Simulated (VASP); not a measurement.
N: single point with LDA

The system is N.

```
N
1.0
     4.16723    0.00000    0.00000
    -2.08362    3.60893    0.00000
     0.00000    0.00000    7.00600
N
4
Direct
  0.33333 0.66667 0.32893
  0.33333 0.66667 0.17107
  0.66667 0.33333 0.82893
  0.66667 0.33333 0.67107
```

| Item | Value |
| --- | --- |
| Program | VASP 6.6.1 |
| Task | single point |
| Functional | LDA |
| Potentials or basis | VASP PAW LDA potentials, release 64 (N) |
| Cutoff | 600 eV |
| k mesh | 5 × 5 × 3 |
| Occupations | fermi-dirac, width 0.02 eV |
| Spin | no spin polarisation |
| Dipole correction | no |
| Further INCAR settings | ALGO = Normal; EDIFF = 1e-06; NBANDS = 18 |

- Pressure: -1.0 GPa
- Largest force: 0.374 eV/Å
- Band gap on the k mesh: 6.88 eV (least direct gap 7.16 eV)

Forces on the atoms (eV/Å):
```
N    0.000  0.000 -0.374
N    0.000  0.000  0.374
N    0.000  0.000 -0.374
N    0.000  0.000  0.374
```

Stress tensor (GPa, compression positive):
```
-0.45  0.00  0.00
 0.00 -0.45  0.00
 0.00  0.00 -1.99
```

Levels at points of the mesh, in eV from the valence-band top:
```tsv
k point	band 8	band 9	band 10	band 11	band 12	band 13
(0.00, 0.00, 0.00)	-1.78	-1.16	0.00	7.60	7.60	8.08
```

Run time: 26 s on 1 thread of Intel(R) Xeon(R) Processor (Emerald Rapids), with other jobs on the host, peak memory 0.19 GiB.

Caveat: the standard files for N, O and F lose accuracy on very short bonds. A k mesh can miss the band edges.
